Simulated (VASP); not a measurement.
# C in VASP: relaxation of the atoms with PBE+D3(BJ)

Aim: the relaxation of the atoms of C with PBE+D3(BJ).

Everything below comes from runs of VASP 6.6.1. Logs are shortened: lines on timing, memory, paths and dates and some standing lists are left out, and cuts for length are marked.

### 1 The cell of the first run

The cell holds a slab with vacuum, 4 atoms: a = 2.466 Å, b = 2.466 Å, c = 17.500 Å, α = 90.00°, β = 90.00°, γ = 120.00°.

### 2 Relaxation of the atoms, PBE+D3(BJ) (layers slid over each other)

Input file INCAR:

```
PREC = Accurate ; ENCUT = 520
EDIFF = 1E-6 ; ISMEAR = 0
SIGMA = 0.1 ; LREAL = False
LASPH = True ; NELM = 80
ALGO = Normal ; ISIF = 2
LWAVE = False ; LCHARG = False
LDIPOL = True ; IDIPOL = 3
DIPOL = 0.5 0.5 0.356 ; GGA = PE
IVDW = 12 ; IBRION = 2
NSW = 40 ; EDIFFG = -0.003
```

Input file KPOINTS:

```
Automatic mesh
0
Gamma
  15 15 1
```

Input file POSCAR:

```
C
1.0
    2.4656677093      0.0000000000      0.0000000000
   -1.2328338546      2.1353308736      0.0000000000
    0.0000000000      0.0000000000     17.5000661151
C
4
Selective dynamics
Direct
    0.6666666667      0.3333333333      0.2571384725  F F T
    0.3333333333      0.6666666667      0.2571418857  F F F
    0.6666666667      0.8333333333      0.4545962431  F F T
    1.0000000000      0.5000000000      0.4545964092  F F T
```

Potentials or basis: VASP PAW PBE potentials, release 64 (C).

Run with:

```
$ cat potpaw_PBE.64/C/POTCAR > POTCAR
$ mpirun -np 1 vasp_std > vasp.out
```

OUTCAR:

```text
PREC = Accurate
   ENCUT = 520
   EDIFF = 1E-6
   ISMEAR = 0
   LREAL = False
   LASPH = True
   NELM = 80
   ISIF = 2
   GGA = PE
   IVDW = 12
   IBRION = 2
   NSW = 40
   EDIFFG = -0.003
 IVDW          = 12

 ion  position               nearest neighbor table
   1  0.667  0.333  0.257-   2 1.42   2 1.42   2 1.42
   2  0.333  0.667  0.257-   1 1.42   1 1.42   1 1.42
   3  0.667  0.833  0.455-   4 1.42   4 1.42   4 1.42
   4  0.000  0.500  0.455-   3 1.42   3 1.42   3 1.42

  LATTYP: Found a hexagonal cell.
 ALAT       =     2.4656677093
 C/A-ratio  =     7.0974957611

  Lattice vectors:

 A1 = (   2.4656677093,   0.0000000000,   0.0000000000)
 A2 = (  -1.2328338546,   2.1353308736,   0.0000000000)
 A3 = (   0.0000000000,   0.0000000000,  17.5000661151)

Analysis of symmetry for initial positions (statically):
=====================================================================
 Subroutine PRICEL returns:
 Original cell was already a primitive cell.

 Routine SETGRP: Setting up the symmetry group for a
 hexagonal supercell.

 Subroutine GETGRP returns: Found  4 space group operations
 (whereof  2 operations were pure point group operations)
 out of a pool of 24 trial point group operations.

The static configuration has the point symmetry C_1h.
 The point group associated with its full space group is C_2h.

Analysis of symmetry for dynamics (positions and initial velocities):
=====================================================================
 Subroutine PRICEL returns:
 Original cell was already a primitive cell.

 Routine SETGRP: Setting up the symmetry group for a
 hexagonal supercell.

 Subroutine GETGRP returns: Found  4 space group operations
 (whereof  2 operations were pure point group operations)
 out of a pool of 24 trial point group operations.

The dynamic configuration has the point symmetry C_1h.
 The point group associated with its full space group is C_2h.

Analysis of constrained symmetry for selective dynamics:
=====================================================================
 Subroutine PRICEL returns:
 Original cell was already a primitive cell.

 Routine SETGRP: Setting up the symmetry group for a
 hexagonal supercell.

 Subroutine GETGRP returns: Found  2 space group operations
 (whereof  2 operations were pure point group operations)
 out of a pool of 24 trial point group operations.

The constrained configuration has the point symmetry C_1h.

 Subroutine INISYM returns: Found  2 space group operations
 (whereof  2 operations are pure point group operations),
 and found     1 'primitive' translations

----------------------------------------------------------------------------------------

                                     Primitive cell

  volume of cell :      92.1381

  direct lattice vectors                    reciprocal lattice vectors
     2.465667709  0.000000000  0.000000000     0.405569654  0.234155749  0.000000000
    -1.232833855  2.135330874  0.000000000     0.000000000  0.468311498  0.000000000
     0.000000000  0.000000000 17.500066115     0.000000000  0.000000000  0.057142641

  length of vectors
     2.465667709  2.465667709 17.500066115     0.468311498  0.468311498  0.057142641

  position of ions in fractional coordinates (direct lattice)
     0.666666667  0.333333333  0.257138473
     0.333333333  0.666666667  0.257141886
     0.666666667  0.833333333  0.454596243
     1.000000000  0.500000000  0.454596409

  ion indices of the primitive-cell ions
   primitive index   ion index
                 1           1
                 2           2
                 3           3
                 4           4

----------------------------------------------------------------------------------------

 KPOINTS: Automatic mesh

Automatic generation of k-mesh.
 Grid dimensions read from file:
 generate k-points for:   15   15    1

 Generating k-lattice:

  Cartesian coordinates                     Fractional coordinates (reciprocal lattice)
     0.027037977  0.015610383  0.000000000     0.066666667  0.000000000  0.000000000
     0.000000000  0.031220767  0.000000000     0.000000000  0.066666667  0.000000000
     0.000000000  0.000000000  0.057142641     0.000000000  0.000000000  1.000000000

  Length of vectors
     0.031220767  0.031220767  0.057142641

  Shift w.r.t. Gamma in fractional coordinates (k-lattice)
     0.000000000  0.000000000  0.000000000

 Subroutine IBZKPT returns following result:
 ===========================================

 Found     64 irreducible k-points:

 Following reciprocal coordinates:
            Coordinates               Weight
  0.000000  0.000000  0.000000      1.000000
  0.066667  0.000000  0.000000      2.000000
  0.000000  0.066667  0.000000      4.000000
  0.133333  0.000000  0.000000      2.000000
  0.000000  0.133333  0.000000      4.000000
  0.200000  0.000000  0.000000      2.000000
[... 16 lines left out ...]
 -0.266667  0.200000  0.000000      4.000000
  0.266667  0.066667  0.000000      4.000000
 [... further k-points ...]
   k-points           NKPTS =     64   k-points in BZ     NKDIM =     64   number of bands    NBANDS=     12
   number of dos      NEDOS =    301   number of ions     NIONS =      4
   total plane-waves  NPLWV =  45360
   dimension x,y,z NGX =    18 NGY =   18 NGZ =  140
   dimension x,y,z NGXF=    36 NGYF=   36 NGZF=  280
   ions per type =               4
   NGX,Y,Z   is equivalent  to a cutoff of  12.14, 12.14, 13.30 a.u.
   NGXF,Y,Z  is equivalent  to a cutoff of  24.27, 24.27, 26.60 a.u.
 SYSTEM =  unknown system
   PREC   = accura    normal or accurate (medium, high low for compatibility)
   ISTART =      0    job   : 0-new  1-cont  2-samecut
   ICHARG =      2    charge: 1-file 2-atom 10-const
   ISPIN  =      1    spin polarized calculation?
   LNONCOLLINEAR =      F non collinear calculations
   LSORBIT =      F    spin-orbit coupling
   LASPH  =      T    aspherical Exc in radial PAW
   ENCUT  =  520.0 eV  38.22 Ry    6.18 a.u.   4.58  4.58 32.54*2*pi/ulx,y,z
   NELM   =     80;   NELMIN=  2; NELMDL= -5     # of ELM steps
   EDIFF  = 0.1E-05   stopping-criterion for ELM
   LREAL  =      F    real-space projection
   EDIFFG = -.3E-02   stopping-criterion for IOM
   NSW    =     40    number of steps for IOM
   IBRION =      2    ionic relax: 0-MD 1-quasi-New 2-CG
   NFREE  =      1    steps in history (QN), initial steepest desc. (CG)
   ISIF   =      2    stress and relaxation
   ISYM   =      2    0-nonsym 1-usesym 2-fastsym
   POTIM  = 0.5000    time-step for ionic-motion
   TEBEG  =    0.0;   TEEND  =   0.0 temperature during run
   PSTRESS=    0.0 pullay stress
   NELECT =      16.0000    total number of electrons
   NUPDOWN=      -1.0000    fix difference up-down
   EMIN   =  10.00;   EMAX   =-10.00  energy-range for DOS
   EFERMI =   0.00;   METHOD = LEGACY
   ISMEAR =     0;   SIGMA  =   0.10  broadening in eV -4-tet -1-fermi 0-gaus
   EFERMI_NEDOS =   21; number of points for ismear=-14 and -15
   IALGO  =     38    algorithm
   IMIX   =      4    mixing-type and parameters
     AMIX     =   0.40;   BMIX     =  1.00
     AMIX_MAG =   1.60;   BMIX_MAG =  1.00
  volume/ion in A,a.u.               =      23.03       155.44
  Fermi-wavevector in a.u.,A,eV,Ry     =   0.913345  1.725972 11.349976  0.834200
  Thomas-Fermi vector in A             =   2.037846
   LORBIT       =      0    0 simple, 1 ext, 2 COOP (PROOUT), +10 PAW based schemes
   GGA     = PE    functional components
   LHFCALC =     F    Hartree Fock is set to
   AEXX    =    0.0000 exact exchange contribution
   IVDW    =    12    specifies the selected vdW correction
   LEPSILON=     F    determine dielectric tensor
   LRPA    =     F    only Hartree local field effects (RPA)
 conjugate gradient relaxation of ions
 non-spin polarized calculation
 Gauss-broadening in eV      SIGMA  =   0.10
  energy-cutoff  :      520.00
  volume of cell :       92.14
 maximum number of plane-waves:      2521
   NGX =  9   NGY =  9   NGZ = 65

--------------------------------------- Ionic step        1  -------------------------------------------

 number of electron      15.9999996 magnetization

 Free energy of the ion-electron system (eV)
  ---------------------------------------------------
  ext. energy  EPLUGINS =         0.00000000
  ---------------------------------------------------
  free energy    TOTEN  =       -36.87601900 eV

  energy without entropy =      -36.87598854  energy(sigma->0) =      -36.87600377

------------------------ aborting loop because EDIFF is reached ----------------------------------------

 Edisp (eV)   -0.46986

 E8    (eV) :    -0.1400

  FORCE on cell =-STRESS in cart. coord.  units (eV):
  Direction    XX          YY          ZZ          XY          YZ          ZX
  --------------------------------------------------------------------------------------
  -------------------------------------------------------------------------------------
  Total       0.11476     0.10379    -0.00141     0.00950     0.02979     0.05160
  in kB       1.99553     1.80485    -0.02453     0.16513     0.51802     0.89725
  external pressure =        1.26 kB  Pullay stress =        0.00 kB
[... 103 lines left out ...]
  FREE ENERGIE OF THE ION-ELECTRON SYSTEM (eV)
  ---------------------------------------------------
  free  energy   TOTEN  =       -37.3458831168 eV

  energy  without entropy=      -37.3458523794  energy(sigma->0) =      -37.34586775

 dipolmoment           0.000000      0.000000     -0.000002 electrons x Angstroem

[... ionic steps 4 to 23 ...]

--------------------------------------- Ionic step       24  -------------------------------------------

 number of electron      15.9999995 magnetization

------------------------ aborting loop because EDIFF is reached ----------------------------------------

 Edisp (eV)   -0.46820

 E8    (eV) :    -0.1395
[... 73 lines left out ...]
  energy  without entropy=      -37.3459138012  energy(sigma->0) =      -37.34593271

--------------------------------------- Ionic step       26  -------------------------------------------

 number of electron      15.9999995 magnetization

 dipolmoment           0.000000      0.000000      0.000052 electrons x Angstroem

 Free energy of the ion-electron system (eV)
  ---------------------------------------------------
  ext. energy  EPLUGINS =         0.00000000
  ---------------------------------------------------
  free energy    TOTEN  =       -36.87778483 eV

  energy without entropy =      -36.87774687  energy(sigma->0) =      -36.87776585

 E-fermi :  -0.8308     XC(G=0):  -4.4699

 val. band max:       -1.0122633129   @ k =   0.3333   0.3333   0.0000
 cond. band min:      -0.6495035008   @ k =   0.3333   0.3333   0.0000
 fundamental gap:      0.3627598121
 Fermi energy:        -0.8307996081

 k-point     1 :       0.0000    0.0000    0.0000
  band No.  band energies     occupation
      1     -20.4045      2.00000
      2     -20.2898      2.00000
      3      -8.8452      2.00000
      4      -8.0276      2.00000
      5      -3.8671      2.00000
      6      -3.8648      2.00000
      7      -3.8627      2.00000
      8      -3.8607      2.00000
      9       2.5485      0.00000
     10       3.0166      0.00000
     11       3.8932      0.00000
     12       5.6762      0.00000
[... 331 lines left out ...]
 k-point    24 :       0.2667    0.0667    0.0000
  band No.  band energies     occupation
      1     -18.2183      2.00000
      2     -18.1192      2.00000
      3      -9.5800      2.00000
      4      -9.5348      2.00000
      5      -6.6793      2.00000
      6      -6.6583      2.00000
      7      -6.2600      2.00000
      8      -5.5308      2.00000
      9       4.7286      0.00000
     10       5.1169      0.00000
     11       5.5083      0.00000
     12       6.0268      0.00000

 [... further k-points ...]

------------------------ aborting loop because EDIFF is reached ----------------------------------------

 vacuum level on the upper side and lower side of the slab       (xc-potential included)        -0.105        -0.093

 Edisp (eV)   -0.46817

 E8    (eV) :    -0.1395

  FORCE on cell =-STRESS in cart. coord.  units (eV):
  Direction    XX          YY          ZZ          XY          YZ          ZX
  --------------------------------------------------------------------------------------
  -------------------------------------------------------------------------------------
  Total       0.11707     0.10667    -0.02055     0.00900     0.02793     0.04837
  in kB       2.03568     1.85492    -0.35735     0.15654     0.48562     0.84111
  external pressure =        1.18 kB  Pullay stress =        0.00 kB
[... 19 lines left out ...]
  FREE ENERGIE OF THE ION-ELECTRON SYSTEM (eV)
  ---------------------------------------------------
  free  energy   TOTEN  =       -37.3459524270 eV

  energy  without entropy=      -37.3459144638  energy(sigma->0) =      -37.34593345

 reached required accuracy - stopping structural energy minimisation

 vacuum level on the upper side and lower side of the slab         3.339         3.349
```

Wall time 12 min (1 thread of Intel Xeon (Emerald Rapids), shared host); peak memory 0.24 GiB.

What came out:

```
Free energy                : -37.3460 eV
Energy gained by relaxing  : 0.0 meV/atom
Ionic steps                : 26
Dispersion energy per atom : -0.117 eV
```

Final structure:
```yaml
crystal:
  lattice:
    - [2.46567, 0.00000, 0.00000]
    - [-1.23283, 2.13533, 0.00000]
    - [0.00000, 0.00000, 17.50007]
  atoms:
    - { symbol: C, position: [0.66667, 0.33333, 0.25714] }
    - { symbol: C, position: [0.33333, 0.66667, 0.25714] }
    - { symbol: C, position: [0.66667, 0.83333, 0.45564] }
    - { symbol: C, position: [0.00000, 0.50000, 0.45564] }
```

Caveat: the cell differs from its parent crystal (layers slid over each other).
